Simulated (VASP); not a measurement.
# InSb (F-43m) in VASP: notebook, part 2 of 2

VASP 6.6.1. The steps go on from the part before.

**3. Electric field gradients, PBEsol**

The input, INCAR:

```
SYSTEM = InSb
  ALGO = Normal
  EDIFF = 1E-8
  ENCUT = 400
  GGA = PS
  GGA_COMPAT = .FALSE.
  ISIF = 2
  ISMEAR = -1
  LASPH = .TRUE.
  LCHARG = .FALSE.
  LEFG = .TRUE.
  LREAL = .FALSE.
  LWAVE = .FALSE.
  NBANDS = 86
  NELM = 120
  PREC = Accurate
  SIGMA = 0.05
```

The input, KPOINTS:

```
k-points
0
G
  7 7 7
  0 0 0
```

The input, POSCAR:

```
InSb
1.0
    0.0000000000      6.4782000000      6.4782000000
    6.4782000000      0.0000000000      6.4782000000
    6.4782000000      6.4782000000      0.0000000000
In Sb
8 8
Direct
    0.0000000000      0.0000000000      0.0000000000
    0.0000000000      0.0000000000      0.5000000000
    0.0000000000      0.5000000000      0.0000000000
    0.0000000000      0.5000000000      0.5000000000
    0.5000000000      0.0000000000      0.0000000000
    0.5000000000      0.0000000000      0.5000000000
    0.5000000000      0.5000000000      0.0000000000
    0.5000000000      0.5000000000      0.5000000000
    0.1250000000      0.1250000000      0.1250000000
    0.1250000000      0.1250000000      0.6250000000
    0.1250000000      0.6250000000      0.1250000000
    0.1250000000      0.6250000000      0.6250000000
    0.6250000000      0.1250000000      0.1250000000
    0.6250000000      0.1250000000      0.6250000000
    0.6250000000      0.6250000000      0.1250000000
    0.6250000000      0.6250000000      0.6250000000
```

Potentials or basis: VASP PAW PBE potentials, release 64 (In_d, Sb).

On the command line:

```sh
cat potpaw_PBE.64/In_d/POTCAR potpaw_PBE.64/Sb/POTCAR > POTCAR
mpirun -np 1 vasp_std > vasp.out
```

OUTCAR:

```text
SYSTEM = InSb
   EDIFF = 1E-8
   ENCUT = 400
   GGA = PS
   ISIF = 2
   ISMEAR = -1
   LASPH = .TRUE.
   LREAL = .FALSE.
   NELM = 120
   PREC = Accurate

 ion  position               nearest neighbor table
   1  0.000  0.000  0.000-   9 2.81  10 2.81  11 2.81  13 2.81
   2  0.000  0.000  0.500-   9 2.81  10 2.81  12 2.81  14 2.81
   3  0.000  0.500  0.000-   9 2.81  11 2.81  12 2.81  15 2.81
   4  0.000  0.500  0.500-  10 2.81  11 2.81  12 2.81  16 2.81
   5  0.500  0.000  0.000-   9 2.81  13 2.81  14 2.81  15 2.81
   6  0.500  0.000  0.500-  10 2.81  13 2.81  14 2.81  16 2.81
[... 8 lines left out ...]
  15  0.625  0.625  0.125-   3 2.81   5 2.81   7 2.81   8 2.81
  16  0.625  0.625  0.625-   4 2.81   6 2.81   7 2.81   8 2.81
[... 6 lines left out ...]
 A1 = (   0.0000000000,   6.4782000000,   6.4782000000)
 A2 = (   6.4782000000,   0.0000000000,   6.4782000000)
 A3 = (   6.4782000000,   6.4782000000,   0.0000000000)

Analysis of symmetry for initial positions (statically):
=====================================================================
 Subroutine PRICEL returns following result:

  LATTYP: Found a face centered cubic cell.
 ALAT       =     6.4782000000

  Lattice vectors:

 A1 = (   0.0000000000,   3.2391000000,   3.2391000000)
 A2 = (   3.2391000000,   0.0000000000,   3.2391000000)
 A3 = (   3.2391000000,   3.2391000000,   0.0000000000)

   8 primitive cells build up your supercell.

 Routine SETGRP: Setting up the symmetry group for a
 face centered cubic supercell.

 Subroutine GETGRP returns: Found 24 space group operations
 (whereof 24 operations were pure point group operations)
 out of a pool of 48 trial point group operations.

The static configuration has the point symmetry T_d .

Analysis of symmetry for dynamics (positions and initial velocities):
=====================================================================
 Subroutine PRICEL returns following result:

  LATTYP: Found a face centered cubic cell.
 ALAT       =     6.4782000000

  Lattice vectors:

 A1 = (   0.0000000000,   3.2391000000,   3.2391000000)
 A2 = (   3.2391000000,   0.0000000000,   3.2391000000)
 A3 = (   3.2391000000,   3.2391000000,   0.0000000000)

   8 primitive cells build up your supercell.

 Routine SETGRP: Setting up the symmetry group for a
 face centered cubic supercell.

 Subroutine GETGRP returns: Found 24 space group operations
 (whereof 24 operations were pure point group operations)
 out of a pool of 48 trial point group operations.

The dynamic configuration has the point symmetry T_d .

 Subroutine INISYM returns: Found 24 space group operations
 (whereof 24 operations are pure point group operations),
 and found     8 'primitive' translations

----------------------------------------------------------------------------------------

                                     Primitive cell

  volume of cell :      67.9678

  direct lattice vectors                    reciprocal lattice vectors
[... 112 lines left out ...]
   LRPA    =     F    only Hartree local field effects (RPA)
 non-spin polarized calculation
  energy-cutoff  :      400.00
  volume of cell :      543.74
 maximum number of plane-waves:      9904
   NGX = 29   NGY = 29   NGZ = 29

 number of electron     144.0000132 magnetization

 Free energy of the ion-electron system (eV)
  ---------------------------------------------------
  ext. energy  EPLUGINS =         0.00000000
  ---------------------------------------------------
  free energy    TOTEN  =       -61.57818683 eV

  energy without entropy =      -61.57684927  energy(sigma->0) =      -61.57751805

 E-fermi :   5.0754     XC(G=0):  -8.8708

 val. band max:        4.9656892703   @ k =   0.0000   0.0000   0.0000
 cond. band min:       5.4378513359   @ k =   0.0000   0.0000   0.0000
 fundamental gap:      0.4721620656
 Fermi energy:         5.0753500340

 k-point     1 :       0.0000    0.0000    0.0000
  band No.  band energies     occupation
      1      -9.6582      2.00000
      2      -9.6582      2.00000
      3      -9.6582      2.00000
      4      -9.6247      2.00000
      5      -9.6247      2.00000
      6      -9.6247      2.00000
[... 1729 lines left out ...]
     83       7.7756      0.00000
     84       7.9901      0.00000
 [bands above 84 left out]

------------------------ aborting loop because EDIFF is reached ----------------------------------------

  FORCE on cell =-STRESS in cart. coord.  units (eV):
  Direction    XX          YY          ZZ          XY          YZ          ZX
  --------------------------------------------------------------------------------------
  -------------------------------------------------------------------------------------
  Total        2.8702726      2.8702726      2.8702726     -0.0000000     -0.0000000      0.0000000
  in kB        8.4574741      8.4574741      8.4574741     -0.0000000     -0.0000000      0.0000000
  external PRESSURE =       8.4574741 kB  Pullay stress =       0.0000000 kB

 VOLUME and BASIS-vectors are now :
 -----------------------------------------------------------------------------
  energy-cutoff  :      400.00
  volume of cell :      543.74
      direct lattice vectors                 reciprocal lattice vectors
     0.000000000  6.478200000  6.478200000    -0.077181933  0.077181933  0.077181933
     6.478200000  0.000000000  6.478200000     0.077181933 -0.077181933  0.077181933
     6.478200000  6.478200000  0.000000000     0.077181933  0.077181933 -0.077181933

 POSITION                                       TOTAL-FORCE (eV/Angst)
 -----------------------------------------------------------------------------------
      0.00000      0.00000      0.00000        -0.000000     -0.000000     -0.000000
      3.23910      3.23910      0.00000        -0.000000     -0.000000      0.000000
      3.23910      0.00000      3.23910         0.000000     -0.000000      0.000000
      6.47820      3.23910      3.23910         0.000000      0.000000      0.000000
      0.00000      3.23910      3.23910        -0.000000     -0.000000      0.000000
      3.23910      6.47820      3.23910        -0.000000     -0.000000      0.000000
[... 8 lines left out ...]
      4.85865      4.85865      8.09775         0.000000      0.000000     -0.000000
      8.09775      8.09775      8.09775        -0.000000      0.000000      0.000000
 -----------------------------------------------------------------------------------
    total drift:                                0.000005      0.000005      0.000003

  FREE ENERGIE OF THE ION-ELECTRON SYSTEM (eV)
  ---------------------------------------------------
  free  energy   TOTEN  =       -61.5781868287 eV

  energy  without entropy=      -61.5768492662  energy(sigma->0) =      -61.57751805

 Electric field gradients (V/A^2)
---------------------------------------------------------------------
 ion       V_xx      V_yy      V_zz      V_xy      V_xz      V_yz
---------------------------------------------------------------------
   1       0.000     0.000    -0.000    -0.000    -0.000    -0.000
   2       0.000     0.000    -0.000    -0.000    -0.000    -0.000
   3       0.000     0.000     0.000    -0.000    -0.000    -0.000
   4       0.000     0.000    -0.000    -0.000    -0.000    -0.000
   5       0.000     0.000    -0.000    -0.000    -0.000    -0.000
   6       0.000     0.000    -0.000    -0.000    -0.000    -0.000
[... 8 lines left out ...]
  15      -0.000    -0.000    -0.000     0.000     0.000     0.000
  16      -0.000    -0.000    -0.000     0.000     0.000     0.000
---------------------------------------------------------------------

 Electric field gradients after diagonalization (V/A^2)
 (convention: |V_zz| > |V_xx| > |V_yy|)
----------------------------------------------------------------------
 ion       V_xx      V_yy      V_zz     asymmetry (V_yy - V_xx)/ V_zz
----------------------------------------------------------------------
   1       0.000     0.000    -0.001       0.000
   2       0.000     0.000    -0.001       0.000
   3       0.000     0.000    -0.001       0.000
   4       0.000     0.000    -0.001       0.000
   5       0.000     0.000    -0.001       0.000
   6       0.000     0.000    -0.001       0.000
[... 8 lines left out ...]
  15      -0.000    -0.000     0.000       0.000
  16      -0.000    -0.000     0.000       0.000
----------------------------------------------------------------------

           NMR quadrupolar parameters

 Cq : quadrupolar parameter    Cq=e*Q*V_zz/h
 eta: asymmetry parameters     (V_yy - V_xx)/ V_zz
 Q  : nuclear electric quadrupole moment in mb (millibarn)
----------------------------------------------------------------------
 ion       Cq(MHz)       eta       Q (mb)
----------------------------------------------------------------------
   1      -0.000       0.000       1.000
   2      -0.000       0.000       1.000
   3      -0.000       0.000       1.000
   4      -0.000       0.000       1.000
   5      -0.000       0.000       1.000
   6      -0.000       0.000       1.000
[... 8 lines left out ...]
  15       0.000       0.000       1.000
  16       0.000       0.000       1.000
----------------------------------------------------------------------
```

Run time: 8.6 min. Hardware: 1 thread of Intel Xeon 6975P-C (Granite Rapids), shared host; peak memory 0.77 GiB.

Results:

| Property | Result |
| --- | --- |
| Free energy | -61.5782 eV |
| Pressure | 0.8 GPa |
| Band gap on the k mesh | zero (filled and empty bands touch) |
| Largest electric field gradient by atom | under 0.05 V/Å² on every atom |

Levels at points of the mesh, in eV from the Fermi level:
```csv
k point,band 70,band 71,band 72,band 73,band 74,band 75
"(0.00, 0.00, 0.00)",-0.37,-0.11,-0.11,-0.11,0.36,0.36
```

Caveat: semilocal functionals underestimate gaps, and a narrow one can read as zero; the PAW data sets were made with another functional, which shifts forces and pressure a little; spin-orbit coupling is left out, which moves the levels of the heavy elements.

**4. Against experiment**

Step 3. A measured gap of InSb is 0.24 eV (quoted in “Electronic Structure and Epitaxy of CdTe Shells on InSb Nanowires”, 2021, arxiv:2111.05126); the calculated 0.00 eV misses it by -0.24 eV. Spin-orbit coupling on In, Sb is left out. The value is that of PBEsol on a finite k mesh, which can miss the band edges, without temperature or zero-point motion. Semilocal functionals fall short of measured gaps as a rule.

The gap in the log of VASP goes by the Fermi energy; the results here count the filled bands.